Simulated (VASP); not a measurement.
# MgS (rocksalt type) (Fm-3m) in VASP: single point with PBE

Aim: the single point of MgS (rocksalt type) with PBE.

Program: VASP 6.6.1. These are calculated values, not measurements. Logs are shortened: lines on timing, memory, paths and dates and some standing lists are left out, and cuts for length are marked.

## 1. The cell of the first run

Symmetry: Fm-3m, No. 225, cubic system. Conventional cell: a = 5.229 Å, b = 5.229 Å, c = 5.229 Å, α = 90.00°, β = 90.00°, γ = 90.00°. Within 3.4 Å of Mg (site symmetry m-3m) lie 6 S at 2.61 Å. Within 3.4 Å of S (site symmetry m-3m) lie 6 Mg at 2.61 Å.

## 2. Single point, PBE

Input file INCAR:

```
  ALGO = Normal
  EDIFF = 1E-6
  ENCUT = 600
  GGA = PE
  GGA_COMPAT = False
  ISIF = 2
  ISMEAR = -1
  LASPH = True
  LCHARG = True
  LELF = True
  LREAL = False
  LVHAR = True
  LWAVE = False
  NBANDS = 11
  NELM = 120
  PREC = Accurate
  SIGMA = 0.03
```

Input file KPOINTS:

```
k-points
0
Gamma
  14 14 14
```

Input file POSCAR:

```
MgS
1.0
    0.0000000000      2.6144408669      2.6144408669
    2.6144408669      0.0000000000      2.6144408669
    2.6144408669      2.6144408669      0.0000000000
Mg S
1 1
Direct
    0.0000000000      0.0000000000      0.0000000000
    0.5000000000      0.5000000000      0.5000000000
```

Potentials or basis: VASP PAW PBE potentials, release 64 (Mg, S).

Run with:

```sh
$ cat potpaw_PBE.64/Mg/POTCAR potpaw_PBE.64/S/POTCAR > POTCAR
$ mpirun -np 1 vasp_std > vasp.out
```

OUTCAR:

```text
EDIFF = 1E-6
   ENCUT = 600
   GGA = PE
   ISIF = 2
   ISMEAR = -1
   LASPH = True
   LREAL = False
   NELM = 120
   PREC = Accurate

 ion  position               nearest neighbor table
   1  0.000  0.000  0.000-   2 2.61   2 2.61   2 2.61   2 2.61   2 2.61   2 2.61
   2  0.500  0.500  0.500-   1 2.61   1 2.61   1 2.61   1 2.61   1 2.61   1 2.61

  LATTYP: Found a face centered cubic cell.
 ALAT       =     5.2288817338

  Lattice vectors:

 A1 = (   0.0000000000,   2.6144408669,   2.6144408669)
 A2 = (   2.6144408669,   0.0000000000,   2.6144408669)
 A3 = (   2.6144408669,   2.6144408669,   0.0000000000)

Analysis of symmetry for initial positions (statically):
=====================================================================
 Subroutine PRICEL returns:
 Original cell was already a primitive cell.

 Routine SETGRP: Setting up the symmetry group for a
 face centered cubic supercell.

 Subroutine GETGRP returns: Found 48 space group operations
 (whereof 48 operations were pure point group operations)
 out of a pool of 48 trial point group operations.

The static configuration has the point symmetry O_h .

Analysis of symmetry for dynamics (positions and initial velocities):
=====================================================================
 Subroutine PRICEL returns:
 Original cell was already a primitive cell.

 Routine SETGRP: Setting up the symmetry group for a
 face centered cubic supercell.

 Subroutine GETGRP returns: Found 48 space group operations
 (whereof 48 operations were pure point group operations)
 out of a pool of 48 trial point group operations.

The dynamic configuration has the point symmetry O_h .

 Subroutine INISYM returns: Found 48 space group operations
 (whereof 48 operations are pure point group operations),
 and found     1 'primitive' translations

----------------------------------------------------------------------------------------

                                     Primitive cell

  volume of cell :      35.7410

  direct lattice vectors                    reciprocal lattice vectors
     0.000000000  2.614440867  2.614440867    -0.191245481  0.191245481  0.191245481
     2.614440867  0.000000000  2.614440867     0.191245481 -0.191245481  0.191245481
     2.614440867  2.614440867  0.000000000     0.191245481  0.191245481 -0.191245481

  length of vectors
     3.697377732  3.697377732  3.697377732     0.331246889  0.331246889  0.331246889

  position of ions in fractional coordinates (direct lattice)
     0.000000000  0.000000000  0.000000000
     0.500000000  0.500000000  0.500000000

  ion indices of the primitive-cell ions
   primitive index   ion index
                 1           1
                 2           2

----------------------------------------------------------------------------------------

 KPOINTS: k-points

Automatic generation of k-mesh.
 Grid dimensions read from file:
 generate k-points for:   14   14   14

 Generating k-lattice:

  Cartesian coordinates                     Fractional coordinates (reciprocal lattice)
    -0.013660391  0.013660391  0.013660391     0.071428571  0.000000000  0.000000000
     0.013660391 -0.013660391  0.013660391     0.000000000  0.071428571  0.000000000
     0.013660391  0.013660391 -0.013660391     0.000000000  0.000000000  0.071428571

  Length of vectors
     0.023660492  0.023660492  0.023660492

  Shift w.r.t. Gamma in fractional coordinates (k-lattice)
     0.000000000  0.000000000  0.000000000

 Subroutine IBZKPT returns following result:
 ===========================================

 Found    104 irreducible k-points:

 Following reciprocal coordinates:
            Coordinates               Weight
  0.000000  0.000000  0.000000      1.000000
  0.071429  0.000000  0.000000      8.000000
  0.142857  0.000000  0.000000      8.000000
  0.214286  0.000000  0.000000      8.000000
  0.285714  0.000000  0.000000      8.000000
  0.357143  0.000000  0.000000      8.000000
[... 16 lines left out ...]
  0.214286  0.142857  0.000000     24.000000
  0.285714  0.142857  0.000000     24.000000
 [... further k-points ...]
   k-points           NKPTS =    104   k-points in BZ     NKDIM =    104   number of bands    NBANDS=     11
   number of dos      NEDOS =    301   number of ions     NIONS =      2
   total plane-waves  NPLWV =  27000
   dimension x,y,z NGX =    30 NGY =   30 NGZ =   30
   dimension x,y,z NGXF=    60 NGYF=   60 NGZF=   60
   ions per type =               1   1
   NGX,Y,Z   is equivalent  to a cutoff of  13.49, 13.49, 13.49 a.u.
   NGXF,Y,Z  is equivalent  to a cutoff of  26.98, 26.98, 26.98 a.u.
 SYSTEM =  unknown system
   PREC   = accura    normal or accurate (medium, high low for compatibility)
   ISTART =      0    job   : 0-new  1-cont  2-samecut
   ICHARG =      2    charge: 1-file 2-atom 10-const
   ISPIN  =      1    spin polarized calculation?
   LNONCOLLINEAR =      F non collinear calculations
   LSORBIT =      F    spin-orbit coupling
   LASPH  =      T    aspherical Exc in radial PAW
   ENCUT  =  600.0 eV  44.10 Ry    6.64 a.u.   7.38  7.38  7.38*2*pi/ulx,y,z
   NELM   =    120;   NELMIN=  2; NELMDL= -5     # of ELM steps
   EDIFF  = 0.1E-05   stopping-criterion for ELM
   LREAL  =      F    real-space projection
   EDIFFG = 0.1E-04   stopping-criterion for IOM
   NSW    =      0    number of steps for IOM
   IBRION =     -1    ionic relax: 0-MD 1-quasi-New 2-CG
   NFREE  =      0    steps in history (QN), initial steepest desc. (CG)
   ISIF   =      2    stress and relaxation
   ISYM   =      2    0-nonsym 1-usesym 2-fastsym
   POTIM  = 0.5000    time-step for ionic-motion
   TEBEG  =    0.0;   TEEND  =   0.0 temperature during run
   PSTRESS=    0.0 pullay stress
   NELECT =       8.0000    total number of electrons
   NUPDOWN=      -1.0000    fix difference up-down
   EMIN   =  10.00;   EMAX   =-10.00  energy-range for DOS
   EFERMI =   0.00;   METHOD = LEGACY
   ISMEAR =    -1;   SIGMA  =   0.03  broadening in eV -4-tet -1-fermi 0-gaus
   EFERMI_NEDOS =   21; number of points for ismear=-14 and -15
   IALGO  =     38    algorithm
   IMIX   =      4    mixing-type and parameters
     AMIX     =   0.40;   BMIX     =  1.00
     AMIX_MAG =   1.60;   BMIX_MAG =  1.00
  volume/ion in A,a.u.               =      17.87       120.60
  Fermi-wavevector in a.u.,A,eV,Ry     =   0.993992  1.878372 13.442816  0.988019
  Thomas-Fermi vector in A             =   2.125912
   LORBIT       =      0    0 simple, 1 ext, 2 COOP (PROOUT), +10 PAW based schemes
   GGA     = PE    functional components
   LHFCALC =     F    Hartree Fock is set to
   AEXX    =    0.0000 exact exchange contribution
   IVDW    =     0    specifies the selected vdW correction
   LEPSILON=     F    determine dielectric tensor
   LRPA    =     F    only Hartree local field effects (RPA)
 non-spin polarized calculation
  energy-cutoff  :      600.00
  volume of cell :       35.74
 maximum number of plane-waves:      1243
 NGX is ok and might be reduce to    30

 number of electron       7.9999999 magnetization

 Free energy of the ion-electron system (eV)
  ---------------------------------------------------
  ext. energy  EPLUGINS =         0.00000000
  ---------------------------------------------------
  free energy    TOTEN  =        -8.50351372 eV

  energy without entropy =       -8.50351372  energy(sigma->0) =       -8.50351372

 E-fermi :   4.1858     XC(G=0):  -9.6278

 val. band max:        3.5945941581   @ k =   0.0000   0.0000   0.0000
 cond. band min:       6.3381432091   @ k =   0.5000   0.5000   0.0000
 fundamental gap:      2.7435490510
 Fermi energy:         4.1858086042

 k-point     1 :       0.0000    0.0000    0.0000
  band No.  band energies     occupation
      1      -8.9892      2.00000
      2       3.5946      2.00000
      3       3.5946      2.00000
      4       3.5946      2.00000
      5       7.1899      0.00000
      6      11.5580      0.00000
      7      11.5580      0.00000
      8      11.5580      0.00000
      9      13.9272      0.00000
     10      13.9272      0.00000
     11      16.0982      0.00000

 k-point     2 :       0.0714    0.0000    0.0000
  band No.  band energies     occupation
      1      -8.9403      2.00000
      2       3.1959      2.00000
      3       3.5608      2.00000
      4       3.5608      2.00000
      5       7.5264      0.00000
      6      11.3960      0.00000
      7      11.6598      0.00000
      8      11.6598      0.00000
      9      13.6185      0.00000
     10      13.6185      0.00000
     11      16.3897      0.00000

 k-point     3 :       0.1429    0.0000    0.0000
  band No.  band energies     occupation
      1      -8.7980      2.00000
      2       2.3153      2.00000
      3       3.4699      2.00000
      4       3.4699      2.00000
      5       8.1439      0.00000
      6      11.2081      0.00000
      7      11.8202      0.00000
      8      11.8202      0.00000
      9      13.2220      0.00000
     10      13.2220      0.00000
     11      16.0730      0.00000

 k-point     4 :       0.2143    0.0000    0.0000
  band No.  band energies     occupation
      1      -8.5763      2.00000
      2       1.3136      2.00000
      3       3.3472      2.00000
      4       3.3472      2.00000
      5       8.4850      0.00000
      6      11.4753      0.00000
      7      11.6122      0.00000
      8      11.6122      0.00000
      9      13.4841      0.00000
     10      13.4841      0.00000
     11      15.6036      0.00000

 k-point     5 :       0.2857    0.0000    0.0000
  band No.  band energies     occupation
      1      -8.3028      2.00000
      2       0.3628      2.00000
      3       3.2212      2.00000
      4       3.2212      2.00000
      5       8.4491      0.00000
      6      11.1786      0.00000
      7      11.1786      0.00000
      8      12.2346      0.00000
      9      14.3312      0.00000
     10      14.3312      0.00000
     11      15.2059      0.00000
[... 211 lines left out ...]
 k-point    21 :      -0.0714    0.0714    0.0000
  band No.  band energies     occupation
      1      -8.8603      2.00000
      2       2.7350      2.00000
      3       3.3627      2.00000
      4       3.5683      2.00000
      5       7.9633      0.00000
      6      11.1342      0.00000
      7      11.7699      0.00000
      8      11.8970      0.00000
      9      12.9301      0.00000
     10      13.6906      0.00000
     11      16.7274      0.00000

 k-point    22 :       0.1429    0.1429    0.0000
  band No.  band energies     occupation
      1      -8.7355      2.00000
      2       2.3724      2.00000
      3       3.1948      2.00000
      4       3.1948      2.00000
      5       8.5579      0.00000
      6      10.4066      0.00000
      7      11.7866      0.00000
      8      12.3917      0.00000
      9      12.3917      0.00000
     10      14.2637      0.00000
     11      17.3644      0.00000

 k-point    23 :       0.2143    0.1429    0.0000
  band No.  band energies     occupation
      1      -8.5726      2.00000
      2       1.7320      2.00000
      3       3.0249      2.00000
      4       3.0568      2.00000
      5       8.9500      0.00000
      6      10.1377      0.00000
      7      11.2243      0.00000
      8      12.6266      0.00000
      9      12.9643      0.00000
     10      14.4406      0.00000
     11      17.2941      0.00000

 k-point    24 :       0.2857    0.1429    0.0000
  band No.  band energies     occupation
      1      -8.3427      2.00000
      2       0.9270      2.00000
      3       2.8797      2.00000
      4       2.8831      2.00000
      5       9.0294      0.00000
      6      10.3150      0.00000
      7      10.8558      0.00000
      8      12.3959      0.00000
      9      13.8102      0.00000
     10      15.0779      0.00000
     11      16.9716      0.00000

 [... further k-points ...]

------------------------ aborting loop because EDIFF is reached ----------------------------------------

  FORCE on cell =-STRESS in cart. coord.  units (eV):
  Direction    XX          YY          ZZ          XY          YZ          ZX
  --------------------------------------------------------------------------------------
  -------------------------------------------------------------------------------------
  Total       -0.0526329     -0.0526329     -0.0526329     -0.0000000     -0.0000000      0.0000000
  in kB       -2.3593995     -2.3593995     -2.3593995     -0.0000000     -0.0000000      0.0000000
  external PRESSURE =      -2.3593995 kB  Pullay stress =       0.0000000 kB

 VOLUME and BASIS-vectors are now :
 -----------------------------------------------------------------------------
  energy-cutoff  :      600.00
  volume of cell :       35.74
      direct lattice vectors                 reciprocal lattice vectors
     0.000000000  2.614440867  2.614440867    -0.191245481  0.191245481  0.191245481
     2.614440867  0.000000000  2.614440867     0.191245481 -0.191245481  0.191245481
     2.614440867  2.614440867  0.000000000     0.191245481  0.191245481 -0.191245481

 POSITION                                       TOTAL-FORCE (eV/Angst)
 -----------------------------------------------------------------------------------
      0.00000      0.00000      0.00000         0.000000      0.000000      0.000000
      2.61444      2.61444      2.61444        -0.000000     -0.000000      0.000000
 -----------------------------------------------------------------------------------
    total drift:                               -0.000000     -0.000000      0.000000

  FREE ENERGIE OF THE ION-ELECTRON SYSTEM (eV)
  ---------------------------------------------------
  free  energy   TOTEN  =        -8.5035137199 eV

  energy  without entropy=       -8.5035137199  energy(sigma->0) =       -8.50351372
```

Wall time 40 s (1 thread of Intel Xeon 8481C, shared host); peak memory 0.21 GiB.

What came out:

| Quantity | Value |
| --- | --- |
| Free energy | -8.5035 eV |
| Pressure | -0.2 GPa |
| Band gap on the k mesh | 2.74 eV (least direct gap 3.60 eV) |

Levels at points of the mesh, in eV from the valence-band top:
```tsv
k point	band 1	band 2	band 3	band 4	band 5	band 6	band 7	band 8
(0.00, 0.00, 0.00)	-12.58	0.00	0.00	0.00	3.60	7.96	7.96	7.96
(0.50, 0.00, 0.00)	-11.32	-4.75	-0.57	-0.57	4.53	6.89	6.89	9.95
(0.50, 0.50, 0.00)	-10.96	-4.12	-1.65	-1.65	2.74	4.44	11.86	12.78
```

A k mesh can miss the band edges.
